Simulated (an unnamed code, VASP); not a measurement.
One calculation of Al2Cu, two programs

The input INCAR:

```
PREC = Accurate
ENCUT = 520
EDIFF = 1E-7
ISMEAR = 0
SIGMA = 0.15
LREAL = F
LASPH = T
NELM = 100
ALGO = Fast
ISIF = 2
LWAVE = F
LCHARG = F
GGA = PE
NBANDS = 26
```

KPOINTS

```
regular mesh
0
Gamma
  10 10 10
```

The input POSCAR:

```
Al2Cu
1.0
   -3.1169500000      3.1169500000      2.3436500000
    3.1169500000     -3.1169500000      2.3436500000
    3.1169500000      3.1169500000     -2.3436500000
Al Cu
4 2
Direct
    0.1587211657      0.6587211657      0.8174423314
    0.6587211657      0.8412788343      0.5000000000
    0.8412788343      0.3412788343      0.1825576686
    0.3412788343      0.1587211657      0.5000000000
    0.7500000000      0.7500000000      0.0000000000
    0.2500000000      0.2500000000      0.0000000000
```

Input for the unnamed code:

```yaml
crystal:
  lattice:
    - [-3.11695, 3.11695, 2.34365]
    - [3.11695, -3.11695, 2.34365]
    - [3.11695, 3.11695, -2.34365]
  atoms:
    - { symbol: Al, position: [0.1587211657, 0.6587211657, 0.8174423314] }
    - { symbol: Al, position: [0.6587211657, 0.8412788343, 0.5] }
    - { symbol: Al, position: [0.8412788343, 0.3412788343, 0.1825576686] }
    - { symbol: Al, position: [0.3412788343, 0.1587211657, 0.5] }
    - { symbol: Cu, position: [0.75, 0.75, 0.0] }
    - { symbol: Cu, position: [0.25, 0.25, 0.0] }
basis:
  ecutwfc: 520.0
kpoints:
  mp_grid: { grid: [10, 10, 10] }
hamiltonian:
  xc: pbe
  pseudopotentials: { kind: paw, paw: { folder: soft_1 } }
scf:
  occupations: { method: gaussian, width: 0.15 }
output:
  forces: true
  stress: true
  eigenvalues: true
  write_density: true
  write_potential: true
  elf: true
  volumetric_format: npy
```

Alike in both runs: task single point; functional PBE; k mesh 10 × 10 × 10; occupations gaussian, width 0.15 eV; no spin polarisation.

|  | VASP | unnamed code |
| --- | --- | --- |
| version | VASP 6.6.1 | unnamed code |
| potentials or method | VASP PAW PBE potentials, release 64 (Al, Cu) | scalar-relativistic, plane waves, PAW |
| plane-wave cutoff (eV) | 520 | 520 |
| valence electrons in the cell | 34 | 50 |

The unnamed code gave:

| Item | Value |
| --- | --- |
| gap on the k mesh at the Fermi level (eV) | none |
| pressure (GPa) | -1.3 |
| traceless stress, the component that is largest in VASP (GPa) | 6.75 |
| rms of the force components (eV/Å) | 0.075 |

Q: Estimate VASP's values.

A: gap on the k mesh at the Fermi level (eV): none; pressure (GPa): -1.1; traceless stress, the component that is largest in VASP (GPa): 6.73; rms of the force components (eV/Å): 0.077.

Atom by atom the forces differ by 0.002 eV/Å (rms over components). A gap of «none» marks a metal or a gap that the smearing closes. VASP's potentials hold 34 valence electrons a cell and the unnamed code's 50, so a difference there can come from the potentials and not from the codes.

Cost of the runs:

|  | unnamed code | VASP |
| --- | --- | --- |
| wall time | 4.3 s | not given |
| run on | 4 threads | 1 core |
| processor | Intel Xeon 6975P-C (Granite Rapids) | Intel Xeon 6975P-C (Granite Rapids) |
| launch command | `dft run input.yaml --threads 4 --pin off --max-ram 8192MiB --backend cpu --events-out ev --progress --plain --runs-dir out` | `mpirun -np 1 vasp_std > vasp.out` |

Each time is that of a single run on a shared host, so it is rough. A run may also have computed things that aren't shown. The unnamed code was a development build.
